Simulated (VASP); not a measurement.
Crystal: Cs.

```xyz
2
Lattice="0.0000 5.3027 5.3027 5.3027 0.0000 5.3027 5.3027 5.3027 0.0000" Properties=species:S:1:pos:R:3 pbc="T T T"
Cs    1.3257    1.3257    1.3257
Cs    9.2797    9.2797    9.2797
```

This isn't the form of Cs at room conditions, which is bcc.

- Program: VASP 6.6.1
- Task: relaxation of cell and atoms
- Functional: r2SCAN
- Potentials or basis: VASP PAW PBE potentials, release 64 (Cs_sv)
- Cutoff: 550 eV
- k mesh: 5 × 5 × 5
- Occupations: fermi-dirac, width 0.1 eV
- Spin: no spin polarisation

At the start: pressure 0.1 GPa; volume 149.11 Å³/atom.

Q: How do energy, volume and symmetry change on relaxing?

A: Over 5 steps the energy falls by 7.1 meV/atom and the volume is 181.54 Å³/atom (+21.8 %); space group Fd-3m (No. 227, to 0.1 Å) before and after.

The path:
```csv
step,energy change (eV),largest force (eV/Å),pressure (GPa),volume (Å³)
1,0.0000,0.0000,0.07,298.21
2,-0.0012,0.0000,0.07,300.98
3,-0.0043,0.0000,0.05,309.38
4,-0.0094,0.0000,0.04,326.64
5,-0.0141,0.0000,0.00,363.07
```

Final structure:
```yaml
crystal:
  lattice:
    - [0.00000, 5.66224, 5.66224]
    - [5.66224, 0.00000, 5.66224]
    - [5.66224, 5.66224, 0.00000]
  atoms:
    - { symbol: Cs, position: [0.12500, 0.12500, 0.12500] }
    - { symbol: Cs, position: [0.87500, 0.87500, 0.87500] }
```

Caveat: the volume moved by over 15 % at a fixed basis, so the end points are rough; the PAW data sets were made with another functional, which shifts forces and pressure a little.

Time and hardware: the r2SCAN cell relaxation behind this (2 atoms in its input) took 82 min of wall time on one MPI rank of virtual AMD Turin. Launch command: `mpirun -np 1 vasp_std > vasp.out`. The host was shared with other jobs.
